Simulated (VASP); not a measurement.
Hf8O15 (a cell with a defect) (vacancy hop of O): single point with PBE

Crystal: Hf8O15 (a cell with a defect) (vacancy hop of O).

```
Hf O
1.0
     0.00000    5.06970    5.10173
     5.29432    0.00000    5.10173
     5.29432    5.06970    0.00000
Hf O
8 15
Direct
  0.24261 0.00921 0.02486
  0.76462 0.51037 0.52030
  0.26032 0.47543 0.01630
  0.77922 0.97706 0.49471
  0.23170 0.01449 0.51330
  0.72372 0.52942 0.01010
  0.24658 0.49728 0.45903
  0.75443 0.99315 0.97298
  0.04382 0.33589 0.03306
  0.53684 0.81832 0.54175
  0.90293 0.96436 0.16857
  0.11115 0.38865 0.35536
  0.60689 0.88329 0.85179
  0.34028 0.64966 0.11404
  0.84237 0.15504 0.60955
  0.14421 0.84237 0.41204
  0.60539 0.37627 0.87328
  0.39685 0.09642 0.14568
  0.90080 0.58860 0.65024
  0.21619 0.16406 0.70995
  0.71842 0.65342 0.21110
  0.09302 0.77637 0.82850
  0.57611 0.29574 0.35535
```

```
Program             : VASP 6.6.1
Task                : single point
Functional          : PBE
Potentials or basis : VASP PAW PBE potentials, release 64 (Hf_pv, O)
Cutoff              : 520 eV
k mesh              : 1 × 1 × 1
Occupations         : fermi-dirac, width 0.01 eV
Spin                : no spin polarisation
```

| Quantity | Value |
| --- | --- |
| Largest force | 0.220 eV/Å |

Forces in eV/Å, atoms in the order of the input:
```
Hf   0.009 -0.001  0.001
Hf   0.042  0.086  0.086
Hf   0.092  0.084 -0.032
Hf  -0.015  0.012  0.007
Hf   0.028  0.020 -0.008
Hf   0.098  0.005  0.085
Hf  -0.118 -0.175 -0.061
Hf  -0.029 -0.013 -0.031
O   -0.029 -0.022  0.005
O   -0.039 -0.046 -0.018
O    0.028 -0.023 -0.004
O    0.013  0.027  0.028
O   -0.019  0.050  0.000
O    0.015  0.053 -0.030
O    0.013  0.029 -0.012
O    0.007 -0.031 -0.011
O   -0.012 -0.061  0.001
O   -0.014 -0.038 -0.002
O   -0.052 -0.053 -0.010
O   -0.010  0.038  0.003
O   -0.044  0.011 -0.006
O    0.019  0.040  0.027
O    0.018  0.010 -0.015
```

Levels at points of the mesh, in eV from the Fermi level:
```tsv
k point	band 81	band 82	band 83	band 84	band 85	band 86	band 87	band 88
(0.00, 0.00, 0.00)	-0.96	-0.66	-0.57	-0.26	2.66	3.89	4.37	4.48
```

It took 69 s on 1 thread of AMD EPYC 9R45 (Zen 5), with other jobs on the host, peak memory 0.34 GiB.

Caveat: the k points lie up to 1.06 Å⁻¹ apart; the cell carries a net charge on a neutralising background, which shifts energy and pressure; the cell is charged against a uniform background, so pressure and absolute levels hang on convention; spin-orbit coupling is left out, which moves the levels of the heavy elements.
